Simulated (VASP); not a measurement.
# B15As16H (a cell with a defect) in VASP: settings compared, part 2 of 2

VASP 6.6.1. The steps go on from the part before.

## 3. Single point, LDA

File INCAR:

```
PREC = Accurate
ENCUT = 420
EDIFF = 1E-6
ISMEAR = -1
SIGMA = 0.01
LREAL = Auto
LASPH = T
NELM = 120
ALGO = Normal
ISIF = 2
LWAVE = F
LCHARG = T
LELF = T
LVHAR = T
NELECT = 128.0
NBANDS = 85
GGA_COMPAT = F
```

File KPOINTS:

```
Automatic mesh
0
Gamma
  1 1 1
  0.25 0.25 0.25
```

File POSCAR:

```
B15As16H
1.0
   -4.8093417967      4.8093417967     -4.8093417967
    4.8093417967      4.8093417967      4.8093417967
    4.8093417967     -4.8093417967     -4.8093417967
B As H
15 16 1
Direct
    0.0020013947     -0.0000638871      0.7510161587
   -0.0040069772      0.2470842067      0.4983448298
    0.0021539371      0.4997255301      0.2513980660
    0.0028031225      0.7462651101     -0.0023729451
    0.2493766855     -0.0056729881      0.4985852704
    0.2487645516      0.2468054315      0.2452323040
    0.2549692262      0.5002764110      0.0054714212
    0.2553728330      0.7544970496      0.7518717933
    0.5018602631      0.0002699085      0.2515008137
    0.5024399427      0.2531494591      0.0056269567
    0.5023333537      0.7543516128      0.5044865016
    0.7482551017      0.0008195630     -0.0022433357
    0.7564255480      0.2531724947      0.7517160590
    0.7563963780      0.5004102754      0.5044438001
    0.7482850966      0.7461097298      0.2520338107
   -0.0010695922     -0.0030514937     -0.0027578828
    0.0034170351      0.2498481442      0.7531554122
    0.0036421297      0.5020701026      0.5014055970
   -0.0007606542      0.7461966326      0.2485267979
    0.2520422425      0.0015506583      0.7533160197
    0.2315799912      0.2296706622      0.4809313872
    0.2520593066      0.5018472449      0.2527806844
    0.2536208043      0.7503192566      0.0016827063
    0.5040712322      0.0014908794      0.5013352712
    0.5038492441      0.2501078062      0.2528588782
    0.5012093153      0.4992141519     -0.0033650062
    0.5013519016      0.7453832385      0.7506509509
    0.7480332980     -0.0030761387      0.2484524144
    0.7523284319      0.2515086060      0.0015934593
    0.7474490949      0.4992900876      0.7506502051
    0.7521769480      0.7502134987      0.5027786723
    0.4130136688      0.4118551036      0.6614966005
```

Potentials or basis: VASP PAW LDA potentials, release 64 (B, As, H).

Command:

```
> cat potpaw_LDA.64/B/POTCAR potpaw_LDA.64/As/POTCAR potpaw_LDA.64/H/POTCAR > POTCAR
> mpirun -np 1 vasp_std > vasp.out
```

OUTCAR:

```text
PREC = Accurate
   ENCUT = 420
   EDIFF = 1E-6
   ISMEAR = -1
   LREAL = Auto
   LASPH = T
   NELM = 120
   ISIF = 2
   NELECT = 128.0

 ion  position               nearest neighbor table
   1  0.002  1.000  0.751-  16 2.07  17 2.07  20 2.07  31 2.08
   2  0.996  0.247  0.498-  21 2.06  28 2.08  17 2.09  18 2.09
   3  0.002  0.500  0.251-  19 2.07  18 2.07  22 2.07  29 2.08
   4  0.003  0.746  0.998-  23 2.07  30 2.08  16 2.10  19 2.10
   5  0.249  0.994  0.499-  21 2.06  19 2.08  24 2.09  20 2.10
   6  0.249  0.247  0.245-  21 2.06  16 2.08  22 2.10  25 2.10
[... 17 lines left out ...]
  24  0.504  0.001  0.501-  11 2.06   9 2.07   5 2.09  13 2.09
  25  0.504  0.250  0.253-  10 2.06   9 2.07  14 2.09   6 2.10
  26  0.501  0.499  0.997-  10 2.08   7 2.08  15 2.08
  27  0.501  0.745  0.751-   8 2.08  11 2.08  12 2.08
  28  0.748  0.997  0.248-   9 2.07   2 2.08  12 2.10  15 2.10
  29  0.752  0.252  0.002-  12 2.07   3 2.08  10 2.10  13 2.10
  30  0.747  0.499  0.751-  13 2.08  14 2.08   4 2.08
  31  0.752  0.750  0.503-  15 2.07   1 2.08  14 2.10  11 2.10
  32  0.413  0.412  0.661-  21 1.51

  LATTYP: Found a body centered cubic cell.
 ALAT       =     9.6186835934

  Lattice vectors:

 A1 = (  -4.8093417967,   4.8093417967,  -4.8093417967)
 A2 = (   4.8093417967,   4.8093417967,   4.8093417967)
 A3 = (   4.8093417967,  -4.8093417967,  -4.8093417967)

Analysis of symmetry for initial positions (statically):
=====================================================================
 Subroutine PRICEL returns:
 Original cell was already a primitive cell.

 Routine SETGRP: Setting up the symmetry group for a
 body centered cubic supercell.

 Subroutine GETGRP returns: Found  1 space group operations
 (whereof  1 operations were pure point group operations)
 out of a pool of 48 trial point group operations.

The static configuration has the point symmetry C_1 .

Analysis of symmetry for dynamics (positions and initial velocities):
[... 169 lines left out ...]
  Fermi-wavevector in a.u.,A,eV,Ry     =   1.080702  2.042230 15.890465  1.167916
  Thomas-Fermi vector in A             =   2.216699
   LORBIT       =      0    0 simple, 1 ext, 2 COOP (PROOUT), +10 PAW based schemes
   GGA     = CA    functional components
   LHFCALC =     F    Hartree Fock is set to
   AEXX    =    0.0000 exact exchange contribution
   IVDW    =     0    specifies the selected vdW correction
   LEPSILON=     F    determine dielectric tensor
   LRPA    =     F    only Hartree local field effects (RPA)
 non-spin polarized calculation
  energy-cutoff  :      420.00
  volume of cell :      444.96
 maximum number of plane-waves:      8676
 NGX is ok and might be reduce to    56

 number of electron     127.9999999 magnetization

 Free energy of the ion-electron system (eV)
  ---------------------------------------------------
  ext. energy  EPLUGINS =         0.00000000
  ---------------------------------------------------
  free energy    TOTEN  =      -185.83361654 eV

  energy without entropy =     -185.83361654  energy(sigma->0) =     -185.83361654

 E-fermi :   6.3280     XC(G=0): -10.6894

 val. band max:        6.0594115682   @ k =   0.2500   0.2500   0.2500
 cond. band min:       7.8771359450   @ k =   0.2500   0.2500   0.2500
 fundamental gap:      1.8177243768
 Fermi energy:         6.3279727749

 k-point     1 :       0.2500    0.2500    0.2500
  band No.  band energies     occupation
      1      -8.6559      2.00000
      2      -8.4921      2.00000
      3      -8.4901      2.00000
      4      -8.1228      2.00000
      5      -6.5382      2.00000
      6      -6.4021      2.00000
[... 68 lines left out ...]
     75       8.3019      0.00000
     76       8.3816      0.00000
 [bands above 76 left out]

------------------------ aborting loop because EDIFF is reached ----------------------------------------

  FORCE on cell =-STRESS in cart. coord.  units (eV):
  Direction    XX          YY          ZZ          XY          YZ          ZX
  --------------------------------------------------------------------------------------
  -------------------------------------------------------------------------------------
  Total        9.2362151      9.2295604      9.2689297     -0.7791947      0.7452408      0.7423245
  in kB       33.2573546     33.2333927     33.3751518     -2.8056899      2.6834301      2.6729291
  external PRESSURE =      33.2886330 kB  Pullay stress =       0.0000000 kB

 VOLUME and BASIS-vectors are now :
 -----------------------------------------------------------------------------
  energy-cutoff  :      420.00
  volume of cell :      444.96
      direct lattice vectors                 reciprocal lattice vectors
    -4.809341797  4.809341797 -4.809341797     0.000000000  0.103964330 -0.103964330
     4.809341797  4.809341797  4.809341797     0.103964330  0.103964330  0.000000000
     4.809341797 -4.809341797 -4.809341797     0.103964330  0.000000000 -0.103964330

 POSITION                                       TOTAL-FORCE (eV/Angst)
 -----------------------------------------------------------------------------------
      8.41130      1.20677      1.18752        -0.003000      0.000202      0.008133
     -1.20505      3.58167     -5.99847        -0.039521     -0.007138     -0.004188
      3.60205      1.20465      1.18393         0.003582      0.002231      0.004691
      8.37349     -1.19540     -1.22237         0.019505     -0.002960      0.004576
      5.98059      3.58353      1.18485        -0.006878     -0.018728      0.040909
      1.16998      1.20396     -1.18883        -0.004239     -0.018738      0.001566
[... 24 lines left out ...]
      2.40859      4.80747     -2.42748        -0.001683      0.015324     -0.013215
      3.17579      0.78571     -3.18694         0.145309      0.145470     -0.144195
 -----------------------------------------------------------------------------------
    total drift:                               -0.003615      0.002059      0.011401

  FREE ENERGIE OF THE ION-ELECTRON SYSTEM (eV)
  ---------------------------------------------------
  free  energy   TOTEN  =      -185.8336165435 eV

  energy  without entropy=     -185.8336165435  energy(sigma->0) =     -185.83361654
```

stdout:

```text
POSCAR found type information on POSCAR B AsH
 POSCAR found :  3 types and      32 ions
 scaLAPACK will be used
 LDA part: xc-table for (Slater(with rela. corr.)+CA(PZ))
 , standard interpolation
 POSCAR, INCAR and KPOINTS ok, starting setup
 FFT: planning ... GRIDC
 FFT: planning ... GRID_SOFT
 FFT: planning ... GRID
 WAVECAR not read
 entering main loop
 the old and the new charge density differ
 old charge density:   126.00000 new  128.00000
    0.200E+01
```

Run time: 51 s. Hardware: 1 thread of Intel Xeon 8259CL, shared host; peak memory 0.33 GiB.

Results:

* Free energy: -185.8336 eV
* Largest force: 0.251 eV/Å

Forces on the atoms (eV/Å):
```
B   -0.003  0.000  0.008
B   -0.040 -0.007 -0.004
B    0.004  0.002  0.005
B    0.020 -0.003  0.005
B   -0.007 -0.019  0.041
B   -0.004 -0.019  0.002
B    0.008 -0.003 -0.013
B    0.001 -0.017  0.013
B   -0.015 -0.015  0.001
B    0.004 -0.012 -0.005
B   -0.017  0.005  0.000
B   -0.020 -0.002 -0.020
B   -0.007 -0.014 -0.006
B    0.003 -0.001  0.005
B    0.004  0.018  0.009
As  -0.005  0.037  0.005
As   0.005  0.001  0.001
As  -0.005 -0.011  0.017
As  -0.017 -0.008 -0.039
As  -0.008 -0.004  0.000
As  -0.135 -0.130  0.129
As   0.005 -0.006  0.020
As   0.018  0.000  0.002
As   0.004 -0.001  0.010
As  -0.021 -0.001 -0.007
As   0.046 -0.069 -0.052
As   0.059  0.056  0.074
As   0.048  0.004  0.022
As   0.012  0.006 -0.015
As  -0.078  0.053 -0.048
As  -0.002  0.015 -0.013
H    0.145  0.145 -0.144
```

Levels at points of the mesh, in eV from the Fermi level:
| k point | band 62 | band 63 | band 64 | band 65 | band 66 | band 67 |
| --- | --- | --- | --- | --- | --- | --- |
| (0.25, 0.25, 0.25) | -1.19 | -0.27 | -0.27 | 1.55 | 1.59 | 1.59 |

Caveat: the k points lie up to 0.92 Å⁻¹ apart, too coarse for converged energies, forces and pressures; the cell carries a net charge on a neutralising background, which shifts energy and pressure; the cell is charged against a uniform background, so pressure and absolute levels hang on convention.

## 4. Single point, LDA

File INCAR:

```
PREC     = Accurate       # precision mode
ENCUT    = 420            # plane-wave cutoff, eV
EDIFF    = 1E-6           # SCF threshold, eV
ISMEAR   = -1             # smearing method
SIGMA    = 0.01           # smearing width, eV
LREAL    = Auto         
LASPH    = T              # aspherical terms in the spheres
NELM     = 120            # most SCF steps
ALGO     = Normal         # electronic algorithm
ISIF     = 2              # what is computed and relaxed
LWAVE    = F              # write WAVECAR
LCHARG   = F              # write CHGCAR
GGA      = CA             # functional
NBANDS   = 85             # bands
GGA_COMPAT= F
```

KPOINTS is that of step 3.

File POSCAR:

```
B15As16H
1.0
   -4.8093417967      4.8093417967     -4.8093417967
    4.8093417967      4.8093417967      4.8093417967
    4.8093417967     -4.8093417967     -4.8093417967
B As H
15 16 1
Direct
    0.0024128651      0.0015389975      0.7508550075
   -0.0048382377      0.2490444853      0.4983304957
    0.0011593558      0.5018553695      0.2517662174
    0.0042318963      0.7526416167      0.0022516800
    0.2489570137     -0.0044718439      0.4981518782
    0.2480598042      0.2486246099      0.2438115608
    0.2546237842      0.5033584867      0.0047762236
    0.2513663878      0.7510040078      0.7521281965
    0.5016030632      0.0027044705      0.2507436736
    0.5027221952      0.2518679953     -0.0008133031
    0.5028379566      0.7562900494      0.5044490797
    0.7524058052      0.0044318675      0.0015524069
    0.7564044554      0.2547124275      0.7524545514
    0.7496610965      0.5028866210      0.5013383088
    0.7527083595      0.7533517792      0.2538532391
    0.0001439119      0.0007466334     -0.0022441234
    0.0053071867      0.2518373972      0.7522839004
    0.0021336410      0.5026552951      0.5025989119
    0.0010985671      0.7493011604      0.2502271112
    0.2527138892      0.0024715886      0.7515056458
    0.2280549143      0.2283784284      0.4772233163
    0.2518929032      0.5033001768      0.2547450192
    0.2538325560      0.7529166609      0.0024978187
    0.5030303469      0.0054553193      0.5013098483
    0.5020680034      0.2531992027      0.2516930763
    0.5056440764      0.5066537706      0.0102789538
    0.5055259731      0.7594671501      0.7548569379
    0.7489094457      0.0011223148      0.2502406362
    0.7532463901      0.2540419760      0.0018506072
    0.7599920242      0.5047082570      0.7563153606
    0.7522410107      0.7534137137      0.5036570311
    0.4083936734      0.4085645923      0.6551926209
```

Command:

```
> cat potpaw_LDA.64/B/POTCAR potpaw_LDA.64/As/POTCAR potpaw_LDA.64/H/POTCAR > POTCAR
> mpirun -np 1 vasp_std > vasp.out
```

Run time: 97 s. Hardware: 1 thread of Intel Xeon 8259CL, shared host; peak memory 0.33 GiB.

It converged, with:

* Free energy: -197.8469 eV
* Pressure: -4.1 GPa
* Largest force: 0.246 eV/Å

Forces on the atoms (eV/Å):
```
B   -0.002 -0.011 -0.002
B   -0.016 -0.012  0.010
B    0.004 -0.001 -0.001
B   -0.005  0.005  0.019
B   -0.011 -0.007  0.012
B   -0.006 -0.013  0.009
B   -0.010 -0.001  0.083
B    0.003  0.085 -0.013
B   -0.008  0.002  0.005
B    0.093 -0.001 -0.018
B   -0.105 -0.017 -0.007
B    0.004 -0.024 -0.006
B    0.004 -0.104  0.012
B    0.000  0.014 -0.098
B   -0.013 -0.011 -0.011
As  -0.014  0.018 -0.020
As   0.025  0.019 -0.005
As  -0.039  0.004  0.034
As   0.015 -0.017 -0.023
As   0.005 -0.022  0.041
As  -0.141 -0.146  0.139
As   0.004  0.025 -0.006
As   0.010 -0.021 -0.023
As   0.017  0.007 -0.027
As  -0.031 -0.040  0.001
As   0.024 -0.063 -0.096
As   0.112  0.033  0.078
As   0.024  0.015  0.020
As  -0.027  0.027 -0.003
As  -0.068  0.117 -0.004
As   0.022  0.010  0.024
H    0.131  0.130 -0.125
```

Stress tensor (GPa, compression positive):
```
-4.07  0.91 -0.67
 0.91 -4.33 -0.83
-0.67 -0.83 -3.99
```

Levels at points of the mesh, in eV from the Fermi level:
```tsv
k point	band 60	band 61	band 62	band 63	band 64	band 65	band 66	band 67
(0.25, 0.25, 0.25)	-1.28	-1.26	-0.89	-0.01	0.01	2.02	2.11	2.12
```

Caveat: the k points lie up to 0.92 Å⁻¹ apart, too coarse for converged energies, forces and pressures.
